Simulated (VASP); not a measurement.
Crystal: Ta.

```
Ta
1.0
     3.30000    0.00000    0.00000
     0.00000    3.30000    0.00000
     0.00000    0.00000    3.30000
Ta
2
Cartesian
  0.0000 0.0000 0.0000
  1.6500 1.6500 1.6500
```

```yaml
Program: VASP 6.6.1
Task: relaxation of volume and atoms at fixed shape
Functional: PBE
Potentials_or_basis: VASP PAW PBE potentials, release 64 (Ta_pv)
Cutoff: 600 eV
k_mesh: 12 × 12 × 12
Occupations: fermi-dirac, width 0.1 eV
Spin: no spin polarisation
```

At the start: pressure 3.8 GPa; volume 17.97 Å³/atom.

Q: How do energy, volume and symmetry change on relaxing?

A: Over 3 steps the energy falls by 4.0 meV/atom and the volume is 18.32 Å³/atom (+1.9 %); space group Im-3m (No. 229, to 0.1 Å) before and after.

Step by step:
| step | energy change (eV) | largest force (eV/Å) | pressure (GPa) | volume (Å³) |
| --- | --- | --- | --- | --- |
| 1 | 0.0000 | 0.0000 | 3.81 | 35.94 |
| 2 | 0.0308 | 0.0000 | -7.59 | 38.21 |
| 3 | -0.0080 | 0.0000 | -0.04 | 36.63 |

Final structure:
```xyz
2
Lattice="3.3212 0.0000 0.0000 0.0000 3.3212 0.0000 0.0000 0.0000 3.3212" Properties=species:S:1:pos:R:3 pbc="T T T"
Ta    0.0000    0.0000    0.0000
Ta    1.6606    1.6606    1.6606
```

The PBE cell relaxation behind this (2 atoms in its input) took 94 s of wall time on one MPI rank of virtual AMD Turin. The command was `mpirun -np 1 vasp_std > vasp.out`. The host was shared, so the time is rough.
